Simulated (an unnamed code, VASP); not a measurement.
**One calculation of BAs, two programs**

```
CELL_PARAMETERS angstrom
3.38172 0.00000 0.00000
0.00000 4.78248 0.00000
0.00000 0.00000 22.45426
ATOMIC_POSITIONS crystal
B 0.00000 0.04726 0.32828
B 0.50000 0.48786 0.38621
B 0.00000 0.98854 0.46296
B 0.50000 0.48854 0.53704
B 0.00000 0.98786 0.61379
B 0.50000 0.54726 0.67172
As 0.50000 0.25546 0.30421
As 0.00000 0.73297 0.38690
As 0.50000 0.23791 0.46172
As 0.00000 0.73791 0.53828
As 0.50000 0.23297 0.61310
As 0.00000 0.75547 0.69579
```

Alike in both runs: functional r2SCAN; k mesh 8 × 6 × 1; occupations gaussian, width 0.03 eV; no spin polarisation.

The unnamed code relaxed the structure, and its values are those at the end. VASP's run is a single point on that final structure, the one shown.

|  | VASP | unnamed code |
| --- | --- | --- |
| version | VASP 6.6.1 | unnamed code |
| potentials or method | VASP PAW PBE potentials, release 64 (B, As) | scalar-relativistic, plane waves, PAW |
| plane-wave cutoff (eV) | 460 | 500 |
| valence electrons in the cell | 48 | 108 |

|  | VASP | unnamed code | unnamed code less VASP |
| --- | --- | --- | --- |
| gap on the k mesh at the Fermi level (eV) | 0.65 | 0.65 | -0.005 |
| least direct gap on the mesh (eV) | 1.88 | 1.89 | +0.009 |
| rms of the force components (eV/Å) | 0.012 | 0.001 | -0.0110 |

VASP's potentials were made for PBE, not for r2SCAN. VASP's potentials hold 48 valence electrons a cell and the unnamed code's 108, so a difference there can come from the potentials and not from the codes. The unnamed code's warnings: xc potential rough in thin density.

Cost of the runs:

- unnamed code: 97 s of wall time on 4 threads of an Intel Xeon 6975P-C (Granite Rapids), started by `dft run input.yaml --threads 4 --pin off --max-ram 10240MiB --backend cpu --events-out ev --progress --plain --runs-dir out`.

Each run was timed once on a shared host, so it is rough. The unnamed code's time covers its whole relaxation, of 7 steps. The unnamed code was a development build. These times show the scale of the cost.
